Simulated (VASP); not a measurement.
Runs of VASP 6.6.1 on O. The structure is that of space group Pm-3m (No. 221), or close to it. The cells are those of the table. 

| task | cell | gap on the mesh (eV) | pressure (GPa) |
| --- | --- | --- | --- |
| relaxation of cell and atoms | relaxed to 110 GPa from a = 1.802 Å, 1 atom | none | 110.0 |
| relaxation of cell and atoms | relaxed to 110 GPa from a = 1.797 Å, 1 atom | none | 110.0 |
| single point | a = 1.796 Å, 1 atom | none | (a) |
| single point | a = 1.797 Å, 1 atom | none | 109.3 |

Alike in all rows: level PBE; potentials or basis VASP PAW PBE potentials, release 64 (O); no spin polarisation; k mesh 19 × 19 × 19; cutoff (eV) 600; smearing fermi-dirac 0.1 eV.

Task: Fill in the values left out.

Result: (a) 109.6.

Caveats: the cell is relaxed towards a set pressure, so the run minimises the enthalpy, not the energy (at least some runs); the cell stands under pressure (at least some runs).

A gap of «none» marks levels without a gap at the run's occupations.

Wall-clock times: PBE single point (2 runs), 2.9 to 3.2 s each; PBE cell relaxation (2 runs), 3.8 to 4.4 s each. They ran on one MPI rank of Intel Xeon 6975P-C (Granite Rapids). Launch command: `mpirun -np 1 vasp_std > vasp.out`. This isn't a like-for-like benchmark. The hosts were shared, so the times are rough.
